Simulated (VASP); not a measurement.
# Ta in VASP: a series of runs, part 2 of 2

VASP 6.6.1. Earlier steps stand in the parts before.

### 3 Single point, PBE (atoms moved at random)

Contents of INCAR:

```
ALGO = Fast ; EDIFF = 1E-6
ENCUT = 520 ; GGA = PE
ISIF = 2 ; ISMEAR = -1
LASPH = T ; LCHARG = T
LELF = T ; LREAL = F
LVHAR = T ; LWAVE = F
NBANDS = 18 ; NELM = 80
PREC = Accurate ; SIGMA = 0.05
```

Contents of KPOINTS:

```
k-points
0
Gamma
  11 11 5
```

Contents of POSCAR:

```
Ta
1.0
    2.9003720726      0.0000000000      0.0000000000
   -1.4501860363      2.5117958953      0.0000000000
    0.0000000000      0.0000000000      5.1662740000
Ta
2
Direct
    0.3303170000      0.6724740000      0.2428560000
    0.6626000000      0.3249700000      0.7592610000
```

Potentials or basis: VASP PAW PBE potentials, release 64 (Ta_pv).

Launch:

```sh
> cat potpaw_PBE.64/Ta_pv/POTCAR > POTCAR
> mpirun -np 1 vasp_std > vasp.out
```

OUTCAR:

```text
EDIFF = 1E-6
   ENCUT = 520
   GGA = PE
   ISIF = 2
   ISMEAR = -1
   LASPH = T
   LREAL = F
   NELM = 80
   PREC = Accurate

 ion  position               nearest neighbor table
   1  0.330  0.672  0.243-   2 2.99   2 3.01   2 3.03   2 3.13   2 3.15   2 3.17
   2  0.663  0.325  0.759-   1 2.99   1 3.01   1 3.03   1 3.13   1 3.15   1 3.17

  LATTYP: Found a hexagonal cell.
 ALAT       =     2.9003720726
 C/A-ratio  =     1.7812452577

  Lattice vectors:

 A1 = (   2.9003720726,   0.0000000000,   0.0000000000)
 A2 = (  -1.4501860363,   2.5117958953,   0.0000000000)
 A3 = (   0.0000000000,   0.0000000000,   5.1662740000)

Analysis of symmetry for initial positions (statically):
=====================================================================
 Subroutine PRICEL returns:
 Original cell was already a primitive cell.

 Routine SETGRP: Setting up the symmetry group for a
 hexagonal supercell.

 Subroutine GETGRP returns: Found  2 space group operations
 (whereof  1 operations were pure point group operations)
 out of a pool of 24 trial point group operations.

The static configuration has the point symmetry C_1 .
 The point group associated with its full space group is S_2 .

Analysis of symmetry for dynamics (positions and initial velocities):
=====================================================================
 Subroutine PRICEL returns:
 Original cell was already a primitive cell.

 Routine SETGRP: Setting up the symmetry group for a
 hexagonal supercell.

 Subroutine GETGRP returns: Found  2 space group operations
 (whereof  1 operations were pure point group operations)
 out of a pool of 24 trial point group operations.

The dynamic configuration has the point symmetry C_1 .
 The point group associated with its full space group is S_2 .

 Subroutine INISYM returns: Found  2 space group operations
 (whereof  1 operations are pure point group operations),
 and found     1 'primitive' translations

[... 111 lines left out ...]
   IALGO  =     68    algorithm
   IMIX   =      4    mixing-type and parameters
     AMIX     =   0.40;   BMIX     =  1.00
     AMIX_MAG =   1.60;   BMIX_MAG =  1.00
  volume/ion in A,a.u.               =      18.82       126.99
  Fermi-wavevector in a.u.,A,eV,Ry     =   1.368812  2.586680 25.492516  1.873647
  Thomas-Fermi vector in A             =   2.494743
   LORBIT       =      0    0 simple, 1 ext, 2 COOP (PROOUT), +10 PAW based schemes
   GGA     = PE    functional components
   LHFCALC =     F    Hartree Fock is set to
   AEXX    =    0.0000 exact exchange contribution
   IVDW    =     0    specifies the selected vdW correction
   LEPSILON=     F    determine dielectric tensor
   LRPA    =     F    only Hartree local field effects (RPA)
 non-spin polarized calculation
 RMM-DIIS sequential band-by-band and
  energy-cutoff  :      520.00
  volume of cell :       37.64
 maximum number of plane-waves:      1039
 NGX is ok and might be reduce to    24

 number of electron      21.9999999 magnetization

 Free energy of the ion-electron system (eV)
  ---------------------------------------------------
  ext. energy  EPLUGINS =         0.00000000
  ---------------------------------------------------
  free energy    TOTEN  =       -23.04980369 eV

  energy without entropy =      -23.03104061  energy(sigma->0) =      -23.04042215

 E-fermi :   5.5910     XC(G=0): -12.3782

 val. band max:        5.5857870559   @ k =   0.1818  -0.4545   0.2000
 cond. band min:       5.6024492406   @ k =  -0.0909  -0.2727  -0.4000
 fundamental gap:      0.0166621847
 Fermi energy:         5.5910108887

 k-point     1 :       0.0000    0.0000    0.0000
  band No.  band energies     occupation
      1     -29.0033      2.00000
      2     -28.1785      2.00000
      3     -28.0701      2.00000
      4     -28.0670      2.00000
      5     -27.9898      2.00000
      6     -27.9770      2.00000
[... 481 lines left out ...]
      5     -28.2030      2.00000
      6     -28.1085      2.00000
[... 10 lines left out ...]
     17      10.7935      0.00000
     18      13.6609      0.00000

 [... further k-points ...]

------------------------ aborting loop because EDIFF is reached ----------------------------------------

  FORCE on cell =-STRESS in cart. coord.  units (eV):
  Direction    XX          YY          ZZ          XY          YZ          ZX
  --------------------------------------------------------------------------------------
  -------------------------------------------------------------------------------------
  Total       -0.3609042     -0.0242793      0.1568499      0.0730484      0.0304581     -0.0146881
  in kB      -15.3633886     -1.0335492      6.6769680      3.1096079      1.2965754     -0.6252617
  external PRESSURE =      -3.2399899 kB  Pullay stress =       0.0000000 kB

 VOLUME and BASIS-vectors are now :
 -----------------------------------------------------------------------------
  energy-cutoff  :      520.00
  volume of cell :       37.64
      direct lattice vectors                 reciprocal lattice vectors
     2.900372073  0.000000000  0.000000000     0.344783350  0.199060760  0.000000000
    -1.450186036  2.511795895  0.000000000     0.000000000  0.398121520  0.000000000
     0.000000000  0.000000000  5.166274000     0.000000000  0.000000000  0.193563098

 POSITION                                       TOTAL-FORCE (eV/Angst)
 -----------------------------------------------------------------------------------
     -0.01717      1.68912      1.25466        -0.022945      0.040152      0.945660
      1.45052      0.81626      3.92255         0.022945     -0.040152     -0.945660
 -----------------------------------------------------------------------------------
    total drift:                                0.000005      0.000002     -0.000003

  FREE ENERGIE OF THE ION-ELECTRON SYSTEM (eV)
  ---------------------------------------------------
  free  energy   TOTEN  =       -23.0498036944 eV

  energy  without entropy=      -23.0310406068  energy(sigma->0) =      -23.04042215
```

OSZICAR:

```text
N       E                     dE             d eps       ncg     rms          rms(c)
DAV:   1     0.170100917755E+03    0.17010E+03   -0.12793E+04 10908   0.126E+03
DAV:   2    -0.197385997289E+02   -0.18984E+03   -0.18681E+03 13410   0.356E+02
DAV:   3    -0.239446829787E+02   -0.42061E+01   -0.41408E+01 12990   0.497E+01
DAV:   4    -0.239774832588E+02   -0.32800E-01   -0.32737E-01 12568   0.455E+00
DAV:   5    -0.239777182645E+02   -0.23501E-03   -0.23499E-03 12264   0.372E-01    0.176E+01
RMM:   6    -0.232664810808E+02    0.71124E+00   -0.71108E-01 11035   0.633E+00    0.852E+00
RMM:   7    -0.230477856060E+02    0.21870E+00   -0.86370E-01 12162   0.651E+00    0.511E-01
RMM:   8    -0.230492695412E+02   -0.14839E-02   -0.44311E-02 13535   0.156E+00    0.434E-01
RMM:   9    -0.230500236087E+02   -0.75407E-03   -0.94658E-03 13831   0.561E-01    0.217E-01
RMM:  10    -0.230498044735E+02    0.21914E-03   -0.22593E-03 12164   0.362E-01    0.120E-01
RMM:  11    -0.230497968438E+02    0.76297E-05   -0.23052E-04 14385   0.116E-01    0.168E-02
RMM:  12    -0.230498030350E+02   -0.61912E-05   -0.55153E-05 14637   0.513E-02    0.189E-02
RMM:  13    -0.230498036944E+02   -0.65941E-06   -0.75251E-06 11968   0.193E-02
   1 F= -.23049804E+02 E0= -.23040422E+02  d E =-.187631E-01
```

It took 2.7 min on 1 thread of AMD EPYC 7R13 (Zen 3), shared host; peak memory 0.26 GiB.

Results:

| Quantity | Value |
| --- | --- |
| Free energy | -23.0498 eV |
| Pressure | -0.3 GPa |
| Largest force | 0.947 eV/Å |
| Band gap on the k mesh | zero (bands 11 and 12 overlap by 1.52 eV) |

Forces on the atoms (eV/Å):
```
Ta  -0.023  0.040  0.946
Ta   0.023 -0.040 -0.946
```

Stress tensor (GPa, compression positive):
```
-1.54  0.31 -0.06
 0.31 -0.10  0.13
-0.06  0.13  0.67
```

Caveat: the cell differs from its parent crystal (atoms moved at random); spin-orbit coupling is left out, which moves the levels of the heavy elements.

### 4 Single point, HSE06

Contents of POSCAR:

```
Ta
1.0
    2.9003720726      0.0000000000      0.0000000000
   -1.4501860363      2.5117958953      0.0000000000
    0.0000000000      0.0000000000      5.1662740000
Ta
2
Direct
    0.3333333333      0.6666666667      0.2500000000
    0.6666666667      0.3333333333      0.7500000000
```

Contents of INCAR.step1:

```
PREC     = Accurate       # precision mode
ENCUT    = 520            # plane-wave cutoff, eV
EDIFF    = 1E-5           # SCF threshold, eV
ISMEAR   = -1             # smearing method
SIGMA    = 0.05           # smearing width, eV
LREAL    = False          # projectors in reciprocal space
LASPH    = True           # aspherical terms in the spheres
NELM     = 100            # most SCF steps
ALGO     = Normal         # electronic algorithm
ISIF     = 2              # what is computed and relaxed
LWAVE    = True           # write WAVECAR
LCHARG   = False          # write CHGCAR
GGA      = PE             # functional
NBANDS   = 18             # bands
```

Contents of INCAR.step2:

```
PREC     = Accurate       # precision mode
ENCUT    = 520            # plane-wave cutoff, eV
EDIFF    = 1E-7           # SCF threshold, eV
ISMEAR   = -1             # smearing method
SIGMA    = 0.05           # smearing width, eV
LREAL    = False          # projectors in reciprocal space
LASPH    = True           # aspherical terms in the spheres
NELM     = 100            # most SCF steps
ALGO     = Normal         # electronic algorithm
ISIF     = 2              # what is computed and relaxed
LWAVE    = False          # write WAVECAR
LCHARG   = False          # write CHGCAR
GGA      = PE             # functional
LHFCALC  = True           # exact exchange
HFSCREEN = 0.2079         # screening, 1/A
PRECFOCK = Normal       
ISTART   = 1            
NBANDS   = 18             # bands
```

Contents of KPOINTS:

```
regular mesh
0
Gamma
  6 6 4
```

Launch:

```sh
> cat potpaw_PBE.64/Ta_pv/POTCAR > POTCAR
> cp INCAR.step1 INCAR
> mpirun -np 1 vasp_std > vasp.out
> cp INCAR.step2 INCAR
> mpirun -np 1 vasp_std > vasp.out
```

It took 41 min on 1 thread of Intel Xeon 6975P-C (Granite Rapids), shared host; peak memory 0.27 GiB.

The run converged. Its results:

```
Free energy            : -26.2998 eV
Pressure               : -4.0 GPa
Band gap on the k mesh : zero (bands 11 and 12 overlap by 2.41 eV)
```

Stress tensor (GPa, compression positive):
```
-3.43  0.00  0.00
 0.00 -3.43  0.00
 0.00  0.00 -5.29
```

Levels at points of the mesh, in eV from the Fermi level:
| k point | band 7 | band 8 | band 9 | band 10 | band 11 | band 12 | band 13 | band 14 | band 15 | band 16 |
| --- | --- | --- | --- | --- | --- | --- | --- | --- | --- | --- |
| (0.00, 0.00, 0.00) | -9.22 | -5.62 | -0.62 | -0.49 | 1.03 | 1.03 | 1.73 | 1.73 | 3.83 | 3.83 |
| (0.50, 0.00, 0.00) | -4.57 | -4.39 | -3.70 | -0.73 | -0.25 | 0.71 | 1.48 | 6.51 | 7.32 | 7.62 |
| (0.00, 0.00, 0.50) | -7.21 | -7.21 | -1.45 | -1.45 | 1.14 | 1.14 | 1.14 | 1.14 | 5.32 | 5.32 |
| (0.50, 0.00, 0.50) | -4.84 | -4.84 | -2.60 | -2.60 | 1.54 | 1.54 | 3.34 | 3.34 | 6.28 | 6.28 |

Caveat: the k points lie up to 0.42 Å⁻¹ apart, too coarse for converged energies and pressures of a metal; the PAW data sets were made with another functional, which shifts forces and pressure a little; spin-orbit coupling is left out, which moves the levels of the heavy elements.

### 5 Single point, PBE-based screened hybrid with 25 % exact exchange

POSCAR is that of step 4.

Contents of INCAR.step1:

```
SYSTEM = Ta
  ALGO = Normal
  EDIFF = 1E-5
  ENCUT = 520
  GGA = PE
  ISIF = 2
  ISMEAR = -1
  LASPH = .True.
  LCHARG = .False.
  LREAL = .False.
  LWAVE = .True.
  NBANDS = 18
  NELM = 60
  PREC = Accurate
  SIGMA = 0.05
```

Contents of INCAR.step2:

```
SYSTEM = Ta
  AEXX = 0.25
  ALGO = Normal
  EDIFF = 1E-6
  ENCUT = 520
  GGA = PE
  HFSCREEN = 0.3
  ISIF = 2
  ISMEAR = -1
  ISTART = 1
  LASPH = .True.
  LCHARG = .False.
  LHFCALC = .True.
  LREAL = .False.
  LWAVE = .False.
  NBANDS = 18
  NELM = 60
  PREC = Accurate
  PRECFOCK = Normal
  SIGMA = 0.05
```

Contents of KPOINTS:

```
k-points
0
Gamma
  6 6 3
  0 0 0
```

Launch:

```sh
> cat potpaw_PBE.64/Ta_pv/POTCAR > POTCAR
> cp INCAR.step1 INCAR
> mpirun -np 1 vasp_std > vasp.out
> cp INCAR.step2 INCAR
> mpirun -np 1 vasp_std > vasp.out
```

It took 18 min on 1 thread of AMD EPYC 9R45 (Zen 5), shared host; peak memory 0.23 GiB.

The run converged. Its results:

* Free energy: -25.6220 eV
* Pressure: -4.5 GPa
* Band gap on the k mesh: zero (bands 11 and 12 overlap by 1.65 eV)

Stress tensor (GPa, compression positive):
```
-4.39  0.00  0.00
 0.00 -4.39  0.00
 0.00  0.00 -4.72
```

Levels at points of the mesh, in eV from the Fermi level:
```tsv
k point	band 8	band 9	band 10	band 11	band 12	band 13	band 14	band 15
(0.00, 0.00, 0.00)	-5.52	-0.62	-0.47	0.86	0.86	1.51	1.51	3.60
(0.50, 0.00, 0.00)	-4.31	-3.64	-0.72	-0.34	0.59	1.29	6.28	7.10
```

Caveat: the k points lie up to 0.42 Å⁻¹ apart, too coarse for converged energies and pressures of a metal; the PAW data sets were made with another functional, which shifts forces and pressure a little; spin-orbit coupling is left out, which moves the levels of the heavy elements.

### 6 The runs side by side

| level | spin | cell | k mesh | grid for exact exchange (PRECFOCK) | share of exact exchange | screening parameter | gap on the mesh (eV) | pressure (GPa) |
| --- | --- | --- | --- | --- | --- | --- | --- | --- |
| r2SCAN | non-collinear, zero start, SOC | as given, atomic positions A | 11 × 11 × 5 | - | - | - | - | -3.3 |
| PBE | off | as given, atomic positions B | 11 × 11 × 5 | - | - | - | none | -0.3 |
| HSE06 | off | as given, atomic positions A | 6 × 6 × 4 | Normal | 0.25 | 0.2079 1/Å | none | -4.0 |
| PBE-based screened hybrid with 25 % exact exchange | off | as given, atomic positions A | 6 × 6 × 3 | Normal | 0.25 | 0.3 1/Å | none | -4.5 |

Alike in all rows: task single point; potentials or basis VASP PAW PBE potentials, release 64 (Ta_pv); cutoff (eV) 520; smearing fermi-dirac 0.05 eV.

Caveats: some runs use coarse meshes; the PAW data sets were made with another functional, which shifts forces and pressure a little (at least some runs); spin-orbit coupling is left out, which moves the levels of the heavy elements (at least some runs); the cell stands under tension (at least some runs).

Absolute energies hang on the potentials; compare differences alone.

The gap in the log of VASP goes by the Fermi energy; the results here count the filled bands.